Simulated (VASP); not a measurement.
Wanted: the native input for a VASP 6.6.1 run.

* Task: single point
* Functional: LDA
* Potentials or basis: VASP PAW LDA potentials, release 64 (Si)
* Cutoff: 500 eV
* k mesh: 13 × 13 × 9
* Occupations: fermi-dirac, width 0.1 eV
* Spin: no spin polarisation
* Dipole correction: no
* Further INCAR settings: ALGO = Normal; EDIFF = 1e-06; NBANDS = 11; ISYM = 0

The structure of Si lies in POSCAR:

```
Si
1.0
   -2.3761522285      2.3772874729      1.3118488963
    2.3772874729     -2.3761522285      1.3118488963
    2.3767454253      2.3767454253     -1.3097696942
Si
2
Direct
    0.0000145753      0.9999854247      0.0000000000
    0.7499854247      0.2500145753      0.5000000000
```

These files were run (other wordings do the same):

INCAR

```
SYSTEM = Si
PREC     = Accurate       ! precision mode
ENCUT    = 500            ! plane-wave cutoff, eV
EDIFF    = 1E-6           ! SCF threshold, eV
ISMEAR   = -1             ! smearing method
SIGMA    = 0.1            ! smearing width, eV
LREAL    = .False.        ! projectors in reciprocal space
LASPH    = .True.         ! aspherical terms in the spheres
NELM     = 120            ! most SCF steps
ALGO     = Normal         ! electronic algorithm
ISIF     = 2              ! what is computed and relaxed
LWAVE    = .False.        ! write WAVECAR
LCHARG   = .False.        ! write CHGCAR
NBANDS   = 11             ! bands
ISYM     = 0            
GGA_COMPAT= .False.
```

KPOINTS

```
Automatic mesh
0
Gamma
  13 13 9
  0 0 0
```

Potentials or basis: VASP PAW LDA potentials, release 64 (Si).

The run is started by

```sh
$ cat potpaw_LDA.64/Si/POTCAR > POTCAR
$ mpirun -np 1 vasp_std > vasp.out
```

It gave:

| Item | Value |
| --- | --- |
| Pressure | 0.1 GPa |
| Band gap on the k mesh | zero (bands 4 and 5 overlap by 6.19 eV) |

It took 5.3 min on 1 thread of Intel Xeon 8481C (shared host), peak memory 0.28 GiB.
